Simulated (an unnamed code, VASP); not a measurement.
**Ba: VASP beside the unnamed code**

The input INCAR:

```
SYSTEM = Ba
PREC = Accurate ; ENCUT = 600
EDIFF = 1E-6 ; ISMEAR = 0
SIGMA = 0.1 ; LREAL = .False.
LASPH = .True. ; NELM = 100
ALGO = Normal ; ISIF = 3
LWAVE = .False. ; LCHARG = .False.
GGA = PE ; IVDW = 12
IBRION = 2 ; NSW = 100
EDIFFG = -0.005
```

The input KPOINTS:

```
regular mesh
0
Gamma
  12 12 12
  0 0 0
```

Contents of POSCAR:

```
Ba
1.0
    2.0864346416     -3.6150435848      0.0000000000
    2.0864346416      3.6150435848      0.0000000000
    0.0000000000      0.0000000000      3.8469222850
Ba
1
Direct
    0.0000000000      0.0000000000      0.0000000000
```

Input for the unnamed code:

```yaml
crystal:
  lattice:
    - [2.086434277, -3.6150431526, 0.0]
    - [2.086434277, 3.6150431526, 0.0]
    - [0.0, 0.0, 3.8469231087]
  atoms:
    - { symbol: Ba, position: [0.0, 0.0, 0.0] }
basis:
  ecutwfc: 420
kpoints:
  mp_grid: { grid: [12, 12, 12] }
hamiltonian:
  xc: pbe
  dispersion: d3bj
scf:
  occupations: { method: gaussian, width: 0.1 }
output:
  forces: true
  stress: true
  eigenvalues: true
relax:
  adjacent_minimum: "off"
  f_tol: 0.005
  max_steps: 80
  cell: { stress_tol: 0.05 }
```

Alike in both runs: task relaxation of cell and atoms; functional PBE; dispersion D3(BJ); k mesh 12 × 12 × 12; occupations gaussian, width 0.1 eV; no spin polarisation.

|  | VASP | unnamed code |
| --- | --- | --- |
| version | VASP 6.6.1 | unnamed code |
| potentials or method | VASP PAW PBE potentials, release 64 (Ba_sv) | scalar-relativistic, plane waves, PAW |
| plane-wave cutoff (eV) | 600 | 420 |
| valence electrons in the cell | 10 | 10 |

|  | VASP | unnamed code | unnamed code less VASP |
| --- | --- | --- | --- |
| gap on the k mesh at the Fermi level, each at its own relaxed structure (eV) | none | none | - |
| relaxed volume (Å³/atom) | 58.76 | 58.03 | -0.726 |
| relaxed length of the cell vector where the two differ most in proportion (Å) | 3.871 | 3.847 | -0.0241 |

A gap of «none» marks a metal or a gap that the smearing closes.

Spin-orbit coupling is off throughout.

Time and hardware:

- unnamed code: 46 s of wall time on 1 thread of an Arm Neoverse N1, started by `dft run input.yaml --threads 1 --pin off --max-ram 3072MiB --backend cpu --events-out ev --progress --plain --runs-dir out`.

Each run was timed once on a shared host, so it is rough. The unnamed code's time covers its whole relaxation, of 2 steps. The unnamed code was a development build.
